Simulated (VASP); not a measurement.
# Ba8Zr8HO24 (a cell with a defect) in VASP: single point with LDA

Aim: the single point of Ba8Zr8HO24 (a cell with a defect) with LDA.

Program: VASP 6.6.1. These are calculated values, not measurements. Logs are shortened: lines on timing, memory, paths and dates and some standing lists are left out, and cuts for length are marked.

## (1) The cell of the first run

The cell holds a defect, 41 atoms: a = 8.362 Å, b = 8.362 Å, c = 8.362 Å, α = 90.00°, β = 90.00°, γ = 90.00°.

## (2) Single point, LDA

INCAR

```
SYSTEM = Ba8Zr8HO24
PREC = Accurate
ENCUT = 520
EDIFF = 1E-6
ISMEAR = -1
SIGMA = 0.05
LREAL = Auto
LASPH = .True.
NELM = 120
ALGO = Normal
ISIF = 2
LWAVE = .False.
LCHARG = .False.
GGA = CA
NBANDS = 186
NELECT = 322.0
ISYM = 0
GGA_COMPAT = .False.
```

KPOINTS

```
Automatic mesh
0
Gamma
  1 1 1
  0.25 0.25 0.25
```

POSCAR

```
Ba8Zr8HO24
1.0
    8.3619610000      0.0000000000      0.0000000000
    0.0000000000      8.3619610000      0.0000000000
    0.0000000000      0.0000000000      8.3619610000
Ba Zr O H
8 8 24 1
Direct
    0.0106710000      0.0053200000      0.0069890000
    0.0071230000      0.0025390000      0.5017340000
    0.0033320000      0.4984960000      0.9997010000
    0.9869310000      0.5087730000      0.5098630000
    0.4894970000      0.0065830000      0.0069540000
    0.5030000000      0.9980930000      0.4988880000
    0.4963330000      0.5001880000      0.0010980000
    0.5108730000      0.5087490000      0.5070600000
    0.2505040000      0.2652200000      0.2663030000
    0.2509230000      0.2468570000      0.7514800000
    0.2505690000      0.7509860000      0.2474770000
    0.2503700000      0.7508230000      0.7513670000
    0.7507670000      0.2542000000      0.2545750000
    0.7505960000      0.2506430000      0.7546350000
    0.7505510000      0.7540170000      0.2506770000
    0.7502360000      0.7548210000      0.7554600000
    0.2357630000      0.2413850000      0.0015910000
    0.2657770000      0.1835240000      0.5112380000
    0.2730150000      0.7635900000      0.9961360000
    0.2324110000      0.7516780000      0.4985050000
    0.7669330000      0.2537060000      0.0051840000
    0.7357500000      0.2545960000      0.5047940000
    0.7291760000      0.7529080000      0.0024200000
    0.7656460000      0.7528300000      0.5024470000
    0.0012020000      0.2549860000      0.2745070000
    0.0000820000      0.2642000000      0.7372000000
    0.9994490000      0.7565480000      0.2331610000
    0.9990680000      0.7356580000      0.7680210000
    0.4997480000      0.2633670000      0.2463470000
    0.5013740000      0.2383870000      0.7696960000
    0.5007580000      0.7476760000      0.2704190000
    0.5006400000      0.7612580000      0.7311330000
    0.2529680000      0.0009140000      0.2410800000
    0.2315690000      0.9955110000      0.7650180000
    0.2476870000      0.5100680000      0.1850650000
    0.2626040000      0.4978980000      0.7523580000
    0.7450640000      0.0046090000      0.2536860000
    0.7642360000      0.0020980000      0.7528030000
    0.7546080000      0.5042220000      0.2552870000
    0.7383160000      0.5019920000      0.7520640000
    0.2451470000      0.4298220000      0.4324060000
```

Potentials or basis: VASP PAW LDA potentials, release 64 (Ba_sv, Zr_sv, O, H).

Launch:

```console
$ cat potpaw_LDA.64/Ba_sv/POTCAR potpaw_LDA.64/Zr_sv/POTCAR potpaw_LDA.64/O/POTCAR potpaw_LDA.64/H/POTCAR > POTCAR
$ mpirun -np 1 vasp_std > vasp.out
```

OUTCAR:

```text
SYSTEM = Ba8Zr8HO24
   PREC = Accurate
   ENCUT = 520
   EDIFF = 1E-6
   ISMEAR = -1
   LREAL = Auto
   LASPH = .True.
   NELM = 120
   ISIF = 2
   GGA = CA
   NELECT = 322.0
   ISYM = 0

 ion  position               nearest neighbor table
   1  0.011  0.005  0.007-  17 2.73  34 2.74  27 2.81  33 2.82  21 2.91  38 2.96  19 2.98  28 3.01
                            37 3.03  25 3.06  26 3.13  23 3.16  11 3.55  10 3.56  12 3.62  15 3.65
   2  0.007  0.003  0.502-  18 2.64  20 2.82  25 2.84  34 2.89  24 2.90  38 2.92  26 2.94  33 3.00
                            37 3.02  27 3.05  22 3.10  28 3.15  10 3.56   9 3.58  12 3.60  11 3.62
   3  0.003  0.498  1.000-  35 2.57  28 2.77  21 2.85  17 2.90  27 2.91  26 2.94  39 2.98  36 3.00
                            40 3.03  25 3.07  23 3.13  19 3.16  14 3.60  10 3.61  11 3.61  12 3.61
   4  0.987  0.509  0.510-  41 2.35  24 2.76  26 2.79  28 2.88  39 2.88  20 2.89  25 2.90  40 2.90
                            22 2.99  36 3.07  27 3.11  16 3.52  14 3.57  15 3.58  13 3.60  12 3.61
   5  0.489  0.007  0.007-  19 2.72  30 2.78  33 2.78  17 2.89  23 2.92  29 2.94  34 2.96  37 2.97
                            32 3.09  31 3.09  21 3.11  38 3.13  10 3.55  11 3.55  12 3.62  13 3.65
   6  0.503  0.998  0.499-  18 2.52  32 2.77  31 2.83  37 2.88  22 2.90  33 3.00  24 3.01  30 3.03
                            38 3.05  20 3.06  29 3.06  34 3.18  15 3.57  16 3.61  13 3.61  11 3.63
   7  0.496  0.500  0.001-  35 2.59  29 2.85  36 2.85  23 2.87  19 2.89  40 2.90  30 2.92  39 3.03
                            31 3.06  21 3.06  17 3.07  32 3.14  11 3.59  12 3.60   9 3.61  10 3.61
   8  0.511  0.509  0.507-  41 2.40  40 2.80  31 2.81  32 2.82  22 2.84  36 2.92  39 2.93  24 2.95
                            29 3.00  20 3.09  30 3.15  16 3.54  15 3.58   9 3.60  14 3.60  13 3.61
   9  0.251  0.265  0.266-  41 1.96  25 2.09  29 2.09  35 2.16  18 2.16  33 2.22  17 2.23   2 3.58
                             8 3.60   7 3.61   3 3.61   4 3.63   6 3.64   5 3.66   1 3.67
  10  0.251  0.247  0.751-  18 2.08  17 2.10  30 2.10  36 2.10  26 2.11  34 2.11   5 3.55   1 3.56
                             2 3.56   3 3.61   7 3.61   6 3.64   8 3.70   4 3.71
  11  0.251  0.751  0.247-  35 2.08  33 2.09  31 2.10  27 2.10  20 2.10  19 2.11   1 3.55   5 3.55
                             7 3.59   3 3.61   2 3.62   6 3.63   8 3.68   4 3.71
  12  0.250  0.751  0.751-  34 2.06  19 2.06  32 2.10  28 2.11  36 2.12  20 2.12   2 3.60   7 3.60
                             8 3.61   4 3.61   3 3.61   1 3.62   5 3.62   6 3.63
  13  0.751  0.254  0.255-  37 2.09  21 2.09  39 2.09  22 2.10  25 2.10  29 2.10   4 3.60   8 3.61
                             6 3.61   3 3.63   7 3.64   2 3.65   1 3.65   5 3.65
  14  0.751  0.251  0.755-  38 2.08  30 2.09  22 2.09  26 2.09  21 2.10  40 2.10   4 3.57   3 3.60
                             8 3.60   7 3.62   6 3.65   2 3.66   5 3.66   1 3.66
  15  0.751  0.754  0.251-  23 2.08  27 2.09  39 2.09  31 2.10  37 2.10  24 2.11   6 3.57   4 3.58
                             8 3.58   1 3.65   2 3.65   5 3.66   7 3.66   3 3.67
  16  0.750  0.755  0.755-  38 2.07  23 2.07  28 2.09  32 2.10  40 2.12  24 2.12   4 3.52   8 3.54
                             6 3.61   3 3.64   7 3.64   2 3.66   1 3.68   5 3.69
  17  0.236  0.241  0.002-  10 2.10   9 2.23   1 2.73   5 2.89   3 2.90   7 3.07
  18  0.266  0.184  0.511-  10 2.08   9 2.16   6 2.52   2 2.64
  19  0.273  0.764  0.996-  12 2.06  11 2.11   5 2.72   7 2.89   1 2.98   3 3.16
  20  0.232  0.752  0.499-  11 2.10  12 2.12   2 2.82   4 2.89   6 3.06   8 3.09
  21  0.767  0.254  0.005-  13 2.09  14 2.10   3 2.85   1 2.91   7 3.06   5 3.11
  22  0.736  0.255  0.505-  14 2.09  13 2.10   8 2.84   6 2.90   4 2.99   2 3.10
  23  0.729  0.753  0.002-  16 2.07  15 2.08   7 2.87   5 2.92   3 3.13   1 3.16
  24  0.766  0.753  0.502-  15 2.11  16 2.12   4 2.76   2 2.90   8 2.95   6 3.01
[... 8 lines left out ...]
  33  0.253  0.001  0.241-  11 2.09   9 2.22   5 2.78   1 2.82   2 3.00   6 3.00
  34  0.232  0.996  0.765-  12 2.06  10 2.11   1 2.74   2 2.89   5 2.96   6 3.18
  35  0.248  0.510  0.185-  11 2.08   9 2.16   3 2.57   7 2.59
  36  0.263  0.498  0.752-  10 2.10  12 2.12   7 2.85   8 2.92   3 3.00   4 3.07
  37  0.745  0.005  0.254-  13 2.09  15 2.10   6 2.88   5 2.97   2 3.02   1 3.03
  38  0.764  0.002  0.753-  16 2.07  14 2.08   2 2.92   1 2.96   6 3.05   5 3.13
  39  0.755  0.504  0.255-  15 2.09  13 2.09   4 2.88   8 2.93   3 2.98   7 3.03
  40  0.738  0.502  0.752-  14 2.10  16 2.12   8 2.80   4 2.90   7 2.90   3 3.03
  41  0.245  0.430  0.432-   9 1.96   4 2.35   8 2.40

IMPORTANT INFORMATION: All symmetrisations will be switched off!
NOSYMM: (Re-)initialisation of all symmetry stuff for point group C_1.

----------------------------------------------------------------------------------------

                                     Primitive cell

  volume of cell :     584.6883

  direct lattice vectors                    reciprocal lattice vectors
     8.361961000  0.000000000  0.000000000     0.119589173  0.000000000  0.000000000
     0.000000000  8.361961000  0.000000000     0.000000000  0.119589173  0.000000000
     0.000000000  0.000000000  8.361961000     0.000000000  0.000000000  0.119589173

  length of vectors
     8.361961000  8.361961000  8.361961000     0.119589173  0.119589173  0.119589173

  position of ions in fractional coordinates (direct lattice)
     0.010671000  0.005320000  0.006989000
     0.007123000  0.002539000  0.501734000
     0.003332000  0.498496000  0.999701000
     0.986931000  0.508773000  0.509863000
     0.489497000  0.006583000  0.006954000
     0.503000000  0.998093000  0.498888000
[... 33 lines left out ...]
     0.738316000  0.501992000  0.752064000
     0.245147000  0.429822000  0.432406000

  ion indices of the primitive-cell ions
[... 60 lines left out ...]

  Shift w.r.t. Gamma in fractional coordinates (k-lattice)
     0.250000000  0.250000000  0.250000000

 Subroutine IBZKPT returns following result:
 ===========================================

 Found      4 irreducible k-points:

 Following reciprocal coordinates:
            Coordinates               Weight
  0.250000  0.250000  0.250000      2.000000
 -0.250000  0.250000  0.250000      2.000000
 -0.250000 -0.250000  0.250000      2.000000
  0.250000 -0.250000  0.250000      2.000000
   k-points           NKPTS =      4   k-points in BZ     NKDIM =      4   number of bands    NBANDS=    186
   number of dos      NEDOS =    301   number of ions     NIONS =     41
   total plane-waves  NPLWV = 262144
   dimension x,y,z NGX =    64 NGY =   64 NGZ =   64
   dimension x,y,z NGXF=   128 NGYF=  128 NGZF=  128
   ions per type =               8   8  24   1
   NGX,Y,Z   is equivalent  to a cutoff of  12.72, 12.72, 12.72 a.u.
   NGXF,Y,Z  is equivalent  to a cutoff of  25.45, 25.45, 25.45 a.u.
 SYSTEM =  Ba8Zr8HO24
   PREC   = accura    normal or accurate (medium, high low for compatibility)
   ISTART =      0    job   : 0-new  1-cont  2-samecut
   ICHARG =      2    charge: 1-file 2-atom 10-const
   ISPIN  =      1    spin polarized calculation?
   LNONCOLLINEAR =      F non collinear calculations
   LSORBIT =      F    spin-orbit coupling
   LASPH  =      T    aspherical Exc in radial PAW
   ENCUT  =  520.0 eV  38.22 Ry    6.18 a.u.  15.55 15.55 15.55*2*pi/ulx,y,z
   NELM   =    120;   NELMIN=  2; NELMDL= -5     # of ELM steps
   EDIFF  = 0.1E-05   stopping-criterion for ELM
   LREAL  =      T    real-space projection
   EDIFFG = 0.1E-04   stopping-criterion for IOM
   NSW    =      0    number of steps for IOM
   IBRION =     -1    ionic relax: 0-MD 1-quasi-New 2-CG
   NFREE  =      0    steps in history (QN), initial steepest desc. (CG)
   ISIF   =      2    stress and relaxation
   ISYM   =      0    0-nonsym 1-usesym 2-fastsym
   POTIM  = 0.5000    time-step for ionic-motion
   TEBEG  =    0.0;   TEEND  =   0.0 temperature during run
   PSTRESS=    0.0 pullay stress
   NELECT =     322.0000    total number of electrons
   NUPDOWN=      -1.0000    fix difference up-down
   EMIN   =  10.00;   EMAX   =-10.00  energy-range for DOS
   EFERMI =   0.00;   METHOD = LEGACY
   ISMEAR =    -1;   SIGMA  =   0.05  broadening in eV -4-tet -1-fermi 0-gaus
   EFERMI_NEDOS =   21; number of points for ismear=-14 and -15
   IALGO  =     38    algorithm
   IMIX   =      4    mixing-type and parameters
     AMIX     =   0.40;   BMIX     =  1.00
     AMIX_MAG =   1.60;   BMIX_MAG =  1.00
  volume/ion in A,a.u.               =      14.26        96.24
  Fermi-wavevector in a.u.,A,eV,Ry     =   1.341895  2.535815 24.499782  1.800683
  Thomas-Fermi vector in A             =   2.470093
   LORBIT       =      0    0 simple, 1 ext, 2 COOP (PROOUT), +10 PAW based schemes
   GGA     = CA    functional components
   LHFCALC =     F    Hartree Fock is set to
   AEXX    =    0.0000 exact exchange contribution
   IVDW    =     0    specifies the selected vdW correction
   LEPSILON=     F    determine dielectric tensor
   LRPA    =     F    only Hartree local field effects (RPA)
 non-spin polarized calculation
  energy-cutoff  :      520.00
  volume of cell :      584.69
 maximum number of plane-waves:     15747
 NGX is ok and might be reduce to    64
   NGX = 31   NGY = 31   NGZ = 31

 number of electron     321.9999998 magnetization

 Free energy of the ion-electron system (eV)
  ---------------------------------------------------
  ext. energy  EPLUGINS =         0.00000000
  ---------------------------------------------------
  free energy    TOTEN  =      -361.35041783 eV

  energy without entropy =     -361.35041783  energy(sigma->0) =     -361.35041783

 E-fermi :   6.0226     XC(G=0): -11.3216

 val. band max:        4.8899302832   @ k =   0.2500  -0.2500   0.2500
 cond. band min:       7.1826591691   @ k =   0.2500  -0.2500   0.2500
 fundamental gap:      2.2927288860
 Fermi energy:         6.0225892814

 k-point     1 :       0.2500    0.2500    0.2500
  band No.  band energies     occupation
      1     -43.2869      2.00000
      2     -43.2661      2.00000
      3     -43.2609      2.00000
      4     -43.2601      2.00000
      5     -43.1354      2.00000
      6     -43.1197      2.00000
[... 693 lines left out ...]
    172       8.7249      0.00000
    173       8.7340      0.00000
 [bands above 173 left out]

------------------------ aborting loop because EDIFF is reached ----------------------------------------

  FORCE on cell =-STRESS in cart. coord.  units (eV):
  Direction    XX          YY          ZZ          XY          YZ          ZX
  --------------------------------------------------------------------------------------
  -------------------------------------------------------------------------------------
  Total        0.4949782      2.4500092      1.0399286     -0.4441384     -5.5954437     -0.0180872
  in kB        1.3563514      6.7135757      2.8496379     -1.2170391    -15.3327726     -0.0495631
  external PRESSURE =       3.6398550 kB  Pullay stress =       0.0000000 kB

 VOLUME and BASIS-vectors are now :
 -----------------------------------------------------------------------------
  energy-cutoff  :      520.00
  volume of cell :      584.69
      direct lattice vectors                 reciprocal lattice vectors
     8.361961000  0.000000000  0.000000000     0.119589173  0.000000000  0.000000000
     0.000000000  8.361961000  0.000000000     0.000000000  0.119589173  0.000000000
     0.000000000  0.000000000  8.361961000     0.000000000  0.000000000  0.119589173

 POSITION                                       TOTAL-FORCE (eV/Angst)
 -----------------------------------------------------------------------------------
      0.08923      0.04449      0.05844        -0.052422     -0.005005     -0.021339
      0.05956      0.02123      4.19548        -0.051386     -0.027225      0.003434
      0.02786      4.16840      8.35946        -0.073181     -0.037669     -0.016116
      8.25268      4.25434      4.26345        -0.058774     -0.008257     -0.006554
      4.09315      0.05505      0.05815         0.040581     -0.014182      0.018207
      4.20607      8.34601      4.17168         0.072998     -0.049322      0.005416
[... 33 lines left out ...]
      6.17377      4.19764      6.28873         0.034275      0.005388      0.012749
      2.04991      3.59415      3.61576         0.079771     -0.041303     -0.047455
 -----------------------------------------------------------------------------------
    total drift:                                0.016961      0.017981      0.012801

  FREE ENERGIE OF THE ION-ELECTRON SYSTEM (eV)
  ---------------------------------------------------
  free  energy   TOTEN  =      -361.3504178320 eV

  energy  without entropy=     -361.3504178316  energy(sigma->0) =     -361.35041783
```

Run time: 18 min. Hardware: 1 thread of Oxide Virtual Turin-like, shared host; peak memory 0.58 GiB.

Results:

```yaml
Free_energy: -361.3504 eV
Largest_force: 0.127 eV/Å
```

Forces on the atoms (eV/Å):
```
Ba  -0.052 -0.005 -0.021
Ba  -0.051 -0.027  0.003
Ba  -0.073 -0.038 -0.016
Ba  -0.059 -0.008 -0.007
Ba   0.041 -0.014  0.018
Ba   0.073 -0.049  0.005
Ba   0.068  0.032 -0.050
Ba   0.005 -0.015  0.018
Zr  -0.017  0.053  0.065
Zr  -0.051 -0.016 -0.027
Zr  -0.017 -0.022 -0.001
Zr   0.011  0.022  0.016
Zr   0.021  0.020  0.022
Zr   0.030  0.018 -0.016
Zr   0.002 -0.019  0.016
Zr  -0.029 -0.027 -0.021
O    0.059  0.017 -0.010
O   -0.070  0.106 -0.004
O   -0.040 -0.022 -0.011
O    0.049 -0.017  0.010
O   -0.035 -0.006  0.000
O    0.030 -0.020 -0.008
O    0.039  0.012  0.023
O   -0.033  0.018 -0.007
O   -0.027 -0.006 -0.037
O   -0.015 -0.021  0.035
O   -0.012  0.006  0.027
O    0.014  0.034 -0.035
O    0.016  0.000  0.009
O    0.001  0.031 -0.047
O    0.002 -0.010 -0.034
O    0.022 -0.006  0.045
O    0.006 -0.006  0.017
O    0.040 -0.001 -0.023
O   -0.009  0.005  0.095
O   -0.021  0.008  0.003
O    0.005  0.002 -0.004
O   -0.029  0.010  0.004
O   -0.006  0.001 -0.016
O    0.034  0.005  0.013
H    0.080 -0.041 -0.047
```

Levels at points of the mesh, in eV from the Fermi level:
```csv
k point,band 158,band 159,band 160,band 161,band 162,band 163,band 164,band 165
"(0.25, 0.25, 0.25)",-2.77,-2.75,-2.38,-1.20,1.22,1.25,1.28,1.48
```

Caveat: the cell carries a net charge on a neutralising background, which shifts energy and pressure; the cell is charged against a uniform background, so pressure and absolute levels hang on convention; spin-orbit coupling is left out, which moves the levels of the heavy elements.
